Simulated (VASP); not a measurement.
Set up this calculation in VASP 6.6.1, as the native input.

| Quantity | Value |
| --- | --- |
| Task | single point |
| Functional | PBE |
| Potentials or basis | VASP PAW PBE potentials, release 64 (Ni) |
| Cutoff | 520 eV |
| k mesh | 15 × 15 × 15 |
| Occupations | methfessel-paxton, width 0.1 eV |
| Spin | no spin polarisation |
| Dipole correction | no |
| Further INCAR settings | ALGO = Normal; EDIFF = 1e-06; NBANDS = 11 |

The structure of Ni lies in POSCAR:

```
Ni
1.0
    0.0000000000      1.7572466680      1.7572466680
    1.7572466680      0.0000000000      1.7572466680
    1.7572466680      1.7572466680      0.0000000000
Ni
1
Direct
    0.0000000000      0.0000000000      0.0000000000
```

These files were run (other wordings do the same):

INCAR

```
SYSTEM = Ni
PREC = Accurate
ENCUT = 520
EDIFF = 1E-6
ISMEAR = 1
SIGMA = 0.1
LREAL = .FALSE.
LASPH = .TRUE.
NELM = 100
ALGO = Normal
ISIF = 2
LWAVE = .FALSE.
LCHARG = .TRUE.
GGA = PE
LELF = .TRUE.
LVHAR = .TRUE.
NBANDS = 11
```

KPOINTS

```
Automatic mesh
0
G
  15 15 15
  0 0 0
```

Potentials or basis: VASP PAW PBE potentials, release 64 (Ni).

Run with:

```console
$ cat potpaw_PBE.64/Ni/POTCAR > POTCAR
$ mpirun -np 1 vasp_std > vasp.out
```

It gave:

| Property | Result |
| --- | --- |
| Pressure | -0.7 GPa |
| Band gap on the k mesh | zero (band 5 reaches 9.37 eV, above the bottom of band 6 at 8.43 eV) |

Caveat: the run has no spin polarisation.

Run time: 33 s on 1 thread of AMD EPYC 7R13 (shared host), peak memory 0.1 GiB.
